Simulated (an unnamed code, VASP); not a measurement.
# ZnO in VASP and in the unnamed code

File INCAR:

```
SYSTEM = ZnO
ALGO = Normal ; EDIFF = 1E-6
EDIFFG = -0.04 ; ENCUT = 600
GGA = PE ; IBRION = 2
ISIF = 3 ; ISMEAR = 0
LASPH = .True. ; LCHARG = .False.
LREAL = .False. ; LWAVE = .False.
NELM = 60 ; NSW = 90
PREC = Accurate ; SIGMA = 0.1
```

The input KPOINTS:

```
k-points
0
Gamma
  6 6 6
  0 0 0
```

The input POSCAR:

```
ZnO
1.0
   -1.9144167100      1.9144167100      3.5418747700
    1.9144167100     -1.9144167100      3.5418747700
    1.9144167100      1.9144167100     -3.5418747700
Zn O
4 4
Direct
    0.6600961200      0.6250000000      0.5350961200
    0.0899038800      0.1250000000      0.4649038800
    0.3750000000      0.9100961200      0.0350961200
    0.8750000000      0.3399038800      0.9649038800
    0.3750000000      0.3399038800      0.4649038800
    0.8750000000      0.9100961200      0.5350961200
    0.0899038800      0.6250000000      0.9649038800
    0.6600961200      0.1250000000      0.0350961200
```

Input for the unnamed code:

```yaml
crystal:
  lattice:
    - [-1.91441671, 1.91441671, 3.54187477]
    - [1.91441671, -1.91441671, 3.54187477]
    - [1.91441671, 1.91441671, -3.54187477]
  atoms:
    - { symbol: Zn, position: [0.66009612, 0.625, 0.53509612] }
    - { symbol: Zn, position: [0.08990388, 0.125, 0.46490388] }
    - { symbol: Zn, position: [0.375, 0.91009612, 0.03509612] }
    - { symbol: Zn, position: [0.875, 0.33990388, 0.96490388] }
    - { symbol: O, position: [0.375, 0.33990388, 0.46490388] }
    - { symbol: O, position: [0.875, 0.91009612, 0.53509612] }
    - { symbol: O, position: [0.08990388, 0.625, 0.96490388] }
    - { symbol: O, position: [0.66009612, 0.125, 0.03509612] }
basis:
  ecutwfc: 420
kpoints:
  mp_grid: { grid: [6, 6, 6] }
hamiltonian:
  xc: pbe
scf:
  occupations: { method: gaussian, width: 0.1 }
  lower_state_search: "off"
output:
  forces: true
  stress: true
  eigenvalues: true
relax:
  adjacent_minimum: "off"
  f_tol: 0.04
  max_steps: 70
  cell: { stress_tol: 0.4 }
```

Alike in both runs: task relaxation of cell and atoms; functional PBE; k mesh 6 × 6 × 6; occupations gaussian, width 0.1 eV; no spin polarisation.

|  | VASP | unnamed code |
| --- | --- | --- |
| version | VASP 6.6.1 | unnamed code |
| potentials or method | VASP PAW PBE potentials, release 64 (Zn, O), cutoff 600 eV | scalar-relativistic, plane waves, PAW |
| valence electrons in the cell | 72 | 72 |

|  | VASP | unnamed code | unnamed code less VASP |
| --- | --- | --- | --- |
| gap on the k mesh at the Fermi level, each at its own relaxed structure (eV) | 0.70 | 0.74 | +0.039 |
| relaxed volume (Å³/atom) | 10.11 | 10.15 | +0.037 |
| relaxed cell length with the largest relative difference (Å) | 5.267 | 5.293 | +0.0257 |

Noted on VASP's run: the volume moved by over 15 %.

Time and hardware:

- unnamed code: 120 s of wall time on 1 thread of an Arm Neoverse V1, started by `dft run input.yaml --threads 1 --pin off --max-ram 2560MiB --backend cpu --events-out ev --progress --plain --runs-dir out`.

Each time is that of a single run on a shared host, so it is rough. The unnamed code's time covers its whole relaxation, of 11 steps. The unnamed code was a development build. These times show the scale of the cost.
